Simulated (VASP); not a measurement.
# TaRu (P4/mmm) in VASP: a series of runs

The runs below take TaRu through electric field gradients, with LDA.

Program: VASP 6.6.1. These are calculated values, not measurements. Logs are shortened: lines on timing, memory, paths and dates and some standing lists are left out, and cuts for length are marked.

## Step 1: The cell of the first run

Symmetry: P4/mmm, No. 123, tetragonal system. Conventional cell: a = 3.114 Å, b = 3.114 Å, c = 3.389 Å, α = 90.00°, β = 90.00°, γ = 90.00°. Ta (site symmetry 4/mmm) has 8 Ru at 2.78 Å and 6 Ta at 3.11 to 3.39 Å within 3.7 Å. Ru (site symmetry 4/mmm) has 8 Ta at 2.78 Å and 6 Ru at 3.11 to 3.39 Å within 3.7 Å.

## Step 2: Electric field gradients, LDA (equal xx and yy strain of +2 %)

INCAR

```
SYSTEM = TaRu
PREC     = Accurate       ! precision mode
ENCUT    = 400            ! plane-wave cutoff, eV
EDIFF    = 1E-8           ! SCF threshold, eV
ISMEAR   = -1             ! smearing method
SIGMA    = 0.05           ! smearing width, eV
LREAL    = .False.        ! projectors in reciprocal space
LASPH    = .True.         ! aspherical terms in the spheres
NELM     = 120            ! most SCF steps
ALGO     = Normal         ! electronic algorithm
ISIF     = 2              ! what is computed and relaxed
LWAVE    = .False.        ! write WAVECAR
LCHARG   = .False.        ! write CHGCAR
GGA      = CA             ! functional
LEFG     = .True.       
NBANDS   = 20             ! bands
GGA_COMPAT= .False.
```

KPOINTS

```
regular mesh
0
Gamma
  11 11 10
  0 0 0
```

POSCAR

```
TaRu
1.0
    3.1140600000      0.0000000000      0.0000000000
    0.0000000000      3.1140600000      0.0000000000
    0.0000000000      0.0000000000      3.3890000000
Ta Ru
1 1
Direct
    0.5000000000      0.5000000000      0.5000000000
    0.0000000000      0.0000000000      0.0000000000
```

Potentials or basis: VASP PAW LDA potentials, release 64 (Ta_pv, Ru_pv).

Command:

```sh
$ cat potpaw_LDA.64/Ta_pv/POTCAR potpaw_LDA.64/Ru_pv/POTCAR > POTCAR
$ mpirun -np 1 vasp_std > vasp.out
```

OUTCAR:

```text
SYSTEM = TaRu
   PREC = Accurate
   ENCUT = 400
   EDIFF = 1E-8
   ISMEAR = -1
   LREAL = .False.
   LASPH = .True.
   NELM = 120
   ISIF = 2
   GGA = CA

 ion  position               nearest neighbor table
   1  0.500  0.500  0.500-   2 2.78   2 2.78   2 2.78   2 2.78   2 2.78   2 2.78   2 2.78   2 2.78

   2  0.000  0.000  0.000-   1 2.78   1 2.78   1 2.78   1 2.78   1 2.78   1 2.78   1 2.78   1 2.78

  LATTYP: Found a simple tetragonal cell.
 ALAT       =     3.1140600000
 C/A-ratio  =     1.0882898852

  Lattice vectors:

 A1 = (   3.1140600000,   0.0000000000,   0.0000000000)
 A2 = (   0.0000000000,   3.1140600000,   0.0000000000)
 A3 = (   0.0000000000,   0.0000000000,   3.3890000000)

Analysis of symmetry for initial positions (statically):
=====================================================================
 Subroutine PRICEL returns:
 Original cell was already a primitive cell.

 Routine SETGRP: Setting up the symmetry group for a
 simple tetragonal supercell.

 Subroutine GETGRP returns: Found 16 space group operations
 (whereof 16 operations were pure point group operations)
 out of a pool of 16 trial point group operations.

The static configuration has the point symmetry D_4h.

Analysis of symmetry for dynamics (positions and initial velocities):
=====================================================================
 Subroutine PRICEL returns:
 Original cell was already a primitive cell.

 Routine SETGRP: Setting up the symmetry group for a
 simple tetragonal supercell.

 Subroutine GETGRP returns: Found 16 space group operations
 (whereof 16 operations were pure point group operations)
 out of a pool of 16 trial point group operations.

The dynamic configuration has the point symmetry D_4h.

 Subroutine INISYM returns: Found 16 space group operations
 (whereof 16 operations are pure point group operations),
 and found     1 'primitive' translations

----------------------------------------------------------------------------------------

                                     Primitive cell

  volume of cell :      32.8644

  direct lattice vectors                    reciprocal lattice vectors
     3.114060000  0.000000000  0.000000000     0.321124192  0.000000000  0.000000000
     0.000000000  3.114060000  0.000000000     0.000000000  0.321124192  0.000000000
     0.000000000  0.000000000  3.389000000     0.000000000  0.000000000  0.295072293

  length of vectors
     3.114060000  3.114060000  3.389000000     0.321124192  0.321124192  0.295072293

  position of ions in fractional coordinates (direct lattice)
     0.500000000  0.500000000  0.500000000
     0.000000000  0.000000000  0.000000000

  ion indices of the primitive-cell ions
   primitive index   ion index
                 1           1
                 2           2

----------------------------------------------------------------------------------------

 KPOINTS: regular mesh

Automatic generation of k-mesh.
 Grid dimensions read from file:
 generate k-points for:   11   11   10

 Generating k-lattice:

  Cartesian coordinates                     Fractional coordinates (reciprocal lattice)
     0.029193108  0.000000000  0.000000000     0.090909091  0.000000000  0.000000000
     0.000000000  0.029193108  0.000000000     0.000000000  0.090909091  0.000000000
     0.000000000  0.000000000  0.029507229     0.000000000  0.000000000  0.100000000

  Length of vectors
     0.029193108  0.029193108  0.029507229

  Shift w.r.t. Gamma in fractional coordinates (k-lattice)
     0.000000000  0.000000000  0.000000000

 Subroutine IBZKPT returns following result:
 ===========================================

 Found    126 irreducible k-points:

 Following reciprocal coordinates:
            Coordinates               Weight
  0.000000  0.000000  0.000000      1.000000
  0.090909  0.000000  0.000000      4.000000
  0.181818  0.000000  0.000000      4.000000
  0.272727  0.000000  0.000000      4.000000
  0.363636  0.000000  0.000000      4.000000
  0.454545  0.000000  0.000000      4.000000
[... 16 lines left out ...]
  0.090909  0.000000  0.100000      8.000000
  0.181818  0.000000  0.100000      8.000000
 [... further k-points ...]
   k-points           NKPTS =    126   k-points in BZ     NKDIM =    126   number of bands    NBANDS=     20
   number of dos      NEDOS =    301   number of ions     NIONS =      2
   total plane-waves  NPLWV =   9600
   dimension x,y,z NGX =    20 NGY =   20 NGZ =   24
   dimension x,y,z NGXF=    40 NGYF=   40 NGZF=   48
   ions per type =               1   1
   NGX,Y,Z   is equivalent  to a cutoff of  10.68, 10.68, 11.77 a.u.
   NGXF,Y,Z  is equivalent  to a cutoff of  21.35, 21.35, 23.55 a.u.
 SYSTEM =  TaRu
   PREC   = accura    normal or accurate (medium, high low for compatibility)
   ISTART =      0    job   : 0-new  1-cont  2-samecut
   ICHARG =      2    charge: 1-file 2-atom 10-const
   ISPIN  =      1    spin polarized calculation?
   LNONCOLLINEAR =      F non collinear calculations
   LSORBIT =      F    spin-orbit coupling
   LASPH  =      T    aspherical Exc in radial PAW
   ENCUT  =  400.0 eV  29.40 Ry    5.42 a.u.   5.08  5.08  5.53*2*pi/ulx,y,z
   NELM   =    120;   NELMIN=  2; NELMDL= -5     # of ELM steps
   EDIFF  = 0.1E-07   stopping-criterion for ELM
   LREAL  =      F    real-space projection
   EDIFFG = 0.1E-06   stopping-criterion for IOM
   NSW    =      0    number of steps for IOM
   IBRION =     -1    ionic relax: 0-MD 1-quasi-New 2-CG
   NFREE  =      0    steps in history (QN), initial steepest desc. (CG)
   ISIF   =      2    stress and relaxation
   ISYM   =      2    0-nonsym 1-usesym 2-fastsym
   POTIM  = 0.5000    time-step for ionic-motion
   TEBEG  =    0.0;   TEEND  =   0.0 temperature during run
   PSTRESS=    0.0 pullay stress
   NELECT =      25.0000    total number of electrons
   NUPDOWN=      -1.0000    fix difference up-down
   EMIN   =  10.00;   EMAX   =-10.00  energy-range for DOS
   EFERMI =   0.00;   METHOD = LEGACY
   ISMEAR =    -1;   SIGMA  =   0.05  broadening in eV -4-tet -1-fermi 0-gaus
   EFERMI_NEDOS =   21; number of points for ismear=-14 and -15
   IALGO  =     38    algorithm
   IMIX   =      4    mixing-type and parameters
     AMIX     =   0.40;   BMIX     =  1.00
     AMIX_MAG =   1.60;   BMIX_MAG =  1.00
  volume/ion in A,a.u.               =      16.43       110.89
  Fermi-wavevector in a.u.,A,eV,Ry     =   1.494444  2.824090 30.386749  2.233363
  Thomas-Fermi vector in A             =   2.606716
   LORBIT       =      0    0 simple, 1 ext, 2 COOP (PROOUT), +10 PAW based schemes
   GGA     = CA    functional components
   LHFCALC =     F    Hartree Fock is set to
   AEXX    =    0.0000 exact exchange contribution
   IVDW    =     0    specifies the selected vdW correction
   LEPSILON=     F    determine dielectric tensor
   LRPA    =     F    only Hartree local field effects (RPA)
 non-spin polarized calculation
  energy-cutoff  :      400.00
  volume of cell :       32.86
 maximum number of plane-waves:       608
   NGX = 11   NGY = 11   NGZ = 11

 number of electron      25.0000015 magnetization

 Free energy of the ion-electron system (eV)
  ---------------------------------------------------
  ext. energy  EPLUGINS =         0.00000000
  ---------------------------------------------------
  free energy    TOTEN  =       -23.91558150 eV

  energy without entropy =      -23.89465325  energy(sigma->0) =      -23.90511738

 E-fermi :   8.7813     XC(G=0): -13.2682

 val. band max:        8.7713432713   @ k =   0.3636   0.0000   0.0000
 cond. band min:       8.7833057815   @ k =   0.4545   0.1818   0.4000
 fundamental gap:      0.0119625102
 Fermi energy:         8.7813178736

 k-point     1 :       0.0000    0.0000    0.0000
  band No.  band energies     occupation
      1     -33.9629      2.00000
      2     -33.9515      2.00000
      3     -33.9515      2.00000
      4     -26.0167      2.00000
      5     -25.9158      2.00000
      6     -25.9158      2.00000
[... 12 lines left out ...]
     19      17.6319      0.00000
     20      17.6319      0.00000

 k-point     2 :       0.0909    0.0000    0.0000
  band No.  band energies     occupation
      1     -33.9618      2.00000
      2     -33.9612      2.00000
      3     -33.9503      2.00000
      4     -26.0164      2.00000
      5     -25.9477      2.00000
      6     -25.9147      2.00000
[... 498 lines left out ...]
 k-point    24 :       0.1818    0.0000    0.1000
  band No.  band energies     occupation
      1     -33.9884      2.00000
      2     -33.9605      2.00000
      3     -33.9458      2.00000
      4     -26.0414      2.00000
      5     -26.0216      2.00000
      6     -25.9120      2.00000
[... 12 lines left out ...]
     19      17.6258      0.00000
     20      18.9632      0.00000

 [... further k-points ...]

------------------------ aborting loop because EDIFF is reached ----------------------------------------

  FORCE on cell =-STRESS in cart. coord.  units (eV):
  Direction    XX          YY          ZZ          XY          YZ          ZX
  --------------------------------------------------------------------------------------
  -------------------------------------------------------------------------------------
  Total       -4.1473851     -4.1473851     -3.3817312      0.0000000      0.0000000      0.0000000
  in kB     -202.1898853   -202.1898853   -164.8633613      0.0000000      0.0000000      0.0000000
  external PRESSURE =    -189.7477106 kB  Pullay stress =       0.0000000 kB

 VOLUME and BASIS-vectors are now :
 -----------------------------------------------------------------------------
  energy-cutoff  :      400.00
  volume of cell :       32.86
      direct lattice vectors                 reciprocal lattice vectors
     3.114060000  0.000000000  0.000000000     0.321124192  0.000000000  0.000000000
     0.000000000  3.114060000  0.000000000     0.000000000  0.321124192  0.000000000
     0.000000000  0.000000000  3.389000000     0.000000000  0.000000000  0.295072293

 POSITION                                       TOTAL-FORCE (eV/Angst)
 -----------------------------------------------------------------------------------
      1.55703      1.55703      1.69450         0.000000      0.000000      0.000000
      0.00000      0.00000      0.00000         0.000000      0.000000      0.000000
 -----------------------------------------------------------------------------------
    total drift:                               -0.000000      0.000000      0.000000

  FREE ENERGIE OF THE ION-ELECTRON SYSTEM (eV)
  ---------------------------------------------------
  free  energy   TOTEN  =       -23.9155814985 eV

  energy  without entropy=      -23.8946532538  energy(sigma->0) =      -23.90511738

 Electric field gradients (V/A^2)
---------------------------------------------------------------------
 ion       V_xx      V_yy      V_zz      V_xy      V_xz      V_yz
---------------------------------------------------------------------
   1      -4.902    -4.902     9.804    -0.000     0.000     0.000
   2      -5.374    -5.374    10.747     0.000    -0.000     0.000
---------------------------------------------------------------------

 Electric field gradients after diagonalization (V/A^2)
 (convention: |V_zz| > |V_xx| > |V_yy|)
----------------------------------------------------------------------
 ion       V_xx      V_yy      V_zz     asymmetry (V_yy - V_xx)/ V_zz
----------------------------------------------------------------------
   1      -4.902    -4.902     9.804       0.000
   2      -5.374    -5.374    10.747       0.000
----------------------------------------------------------------------

           NMR quadrupolar parameters

 Cq : quadrupolar parameter    Cq=e*Q*V_zz/h
 eta: asymmetry parameters     (V_yy - V_xx)/ V_zz
 Q  : nuclear electric quadrupole moment in mb (millibarn)
----------------------------------------------------------------------
 ion       Cq(MHz)       eta       Q (mb)
----------------------------------------------------------------------
   1       0.024       0.000       1.000
   2       0.026       0.000       1.000
----------------------------------------------------------------------
```

Wall time 35 s (1 thread of Intel Xeon 8481C, shared host); peak memory 0.16 GiB.

What came out:

```yaml
Free_energy: -23.9156 eV
Pressure: -19.0 GPa
Band_gap_on_the_k_mesh: zero (an odd number of electrons rules out a gap without spin polarisation)
Largest_electric_field_gradient_by_atom: Ta +9.8; Ru +10.7 V/Å²
```

Electric field gradients, principal values (V/Å²):
| atom | least | middle | greatest (by size) |
| --- | --- | --- | --- |
| 1 Ta | -4.902 | -4.902 | 9.804 |
| 2 Ru | -5.374 | -5.374 | 10.747 |

Caveat: the cell differs from its parent crystal (equal xx and yy strain of +2 %); the cell stands under tension; without QUAD_EFG the Cq values of the log hold for a quadrupole moment of 1 mb, not for the nuclei; spin-orbit coupling is left out, which moves the levels of the heavy elements.

## Step 3: Electric field gradients, LDA (equal xx and yy strain of +2 %)

INCAR

```
PREC     = Accurate       # precision mode
ENCUT    = 400            # plane-wave cutoff, eV
EDIFF    = 1E-8           # SCF threshold, eV
ISMEAR   = -1             # smearing method
SIGMA    = 0.05           # smearing width, eV
LREAL    = False          # projectors in reciprocal space
LASPH    = True           # aspherical terms in the spheres
NELM     = 120            # most SCF steps
ALGO     = Normal         # electronic algorithm
ISIF     = 2              # what is computed and relaxed
LWAVE    = False          # write WAVECAR
LCHARG   = False          # write CHGCAR
LEFG     = True         
NBANDS   = 20             # bands
GGA_COMPAT= False
```

KPOINTS

```
Automatic mesh
0
Gamma
  11 11 10
```

POSCAR is that of step 2.

Potentials or basis: VASP PAW LDA potentials, release 64 (Ta_pv, Ru_pv).

Command:

```sh
$ cat potpaw_LDA.64/Ta_pv/POTCAR potpaw_LDA.64/Ru_pv/POTCAR > POTCAR
$ mpirun -np 1 vasp_std > vasp.out
```

OUTCAR:

```text
PREC = Accurate
   ENCUT = 400
   EDIFF = 1E-8
   ISMEAR = -1
   LREAL = False
   LASPH = True
   NELM = 120
   ISIF = 2

 ion  position               nearest neighbor table
   1  0.500  0.500  0.500-   2 2.78   2 2.78   2 2.78   2 2.78   2 2.78   2 2.78   2 2.78   2 2.78

   2  0.000  0.000  0.000-   1 2.78   1 2.78   1 2.78   1 2.78   1 2.78   1 2.78   1 2.78   1 2.78

  LATTYP: Found a simple tetragonal cell.
 ALAT       =     3.1140600000
 C/A-ratio  =     1.0882898852

  Lattice vectors:

 A1 = (   3.1140600000,   0.0000000000,   0.0000000000)
 A2 = (   0.0000000000,   3.1140600000,   0.0000000000)
 A3 = (   0.0000000000,   0.0000000000,   3.3890000000)

Analysis of symmetry for initial positions (statically):
=====================================================================
 Subroutine PRICEL returns:
 Original cell was already a primitive cell.

 Routine SETGRP: Setting up the symmetry group for a
 simple tetragonal supercell.

[... 741 lines left out ...]
     3.114060000  0.000000000  0.000000000     0.321124192  0.000000000  0.000000000
     0.000000000  3.114060000  0.000000000     0.000000000  0.321124192  0.000000000
     0.000000000  0.000000000  3.389000000     0.000000000  0.000000000  0.295072293

 POSITION                                       TOTAL-FORCE (eV/Angst)
 -----------------------------------------------------------------------------------
      1.55703      1.55703      1.69450         0.000000      0.000000      0.000000
      0.00000      0.00000      0.00000         0.000000      0.000000      0.000000
 -----------------------------------------------------------------------------------
    total drift:                               -0.000000      0.000000      0.000000

  FREE ENERGIE OF THE ION-ELECTRON SYSTEM (eV)
  ---------------------------------------------------
  free  energy   TOTEN  =       -23.9155814985 eV

  energy  without entropy=      -23.8946532538  energy(sigma->0) =      -23.90511738

 Electric field gradients (V/A^2)
---------------------------------------------------------------------
 ion       V_xx      V_yy      V_zz      V_xy      V_xz      V_yz
---------------------------------------------------------------------
   1      -4.902    -4.902     9.804    -0.000     0.000     0.000
   2      -5.374    -5.374    10.747     0.000    -0.000     0.000
---------------------------------------------------------------------

 Electric field gradients after diagonalization (V/A^2)
 (convention: |V_zz| > |V_xx| > |V_yy|)
----------------------------------------------------------------------
 ion       V_xx      V_yy      V_zz     asymmetry (V_yy - V_xx)/ V_zz
----------------------------------------------------------------------
   1      -4.902    -4.902     9.804       0.000
   2      -5.374    -5.374    10.747       0.000
----------------------------------------------------------------------

           NMR quadrupolar parameters

 Cq : quadrupolar parameter    Cq=e*Q*V_zz/h
 eta: asymmetry parameters     (V_yy - V_xx)/ V_zz
 Q  : nuclear electric quadrupole moment in mb (millibarn)
----------------------------------------------------------------------
 ion       Cq(MHz)       eta       Q (mb)
----------------------------------------------------------------------
   1       0.024       0.000       1.000
   2       0.026       0.000       1.000
----------------------------------------------------------------------
```

Run time: 36 s. Hardware: 1 thread of Intel Xeon (Emerald Rapids), shared host; peak memory 0.16 GiB.

Results:

- Free energy: -23.9156 eV
- Pressure: -19.0 GPa
- Band gap on the k mesh: zero (an odd number of electrons rules out a gap without spin polarisation)
- Largest electric field gradient by atom: Ta +9.8; Ru +10.7 V/Å²

Stress tensor (GPa, compression positive):
```
-20.22   0.00   0.00
  0.00 -20.22   0.00
  0.00   0.00 -16.49
```

Electric field gradients, principal values (V/Å²):
| atom | least | middle | greatest (by size) |
| --- | --- | --- | --- |
| 1 Ta | -4.902 | -4.902 | 9.804 |
| 2 Ru | -5.374 | -5.374 | 10.747 |

Caveat: the cell differs from its parent crystal (equal xx and yy strain of +2 %); the cell stands under tension; without QUAD_EFG the Cq values of the log hold for a quadrupole moment of 1 mb, not for the nuclei; spin-orbit coupling is left out, which moves the levels of the heavy elements.

[end of part 1 of 2]
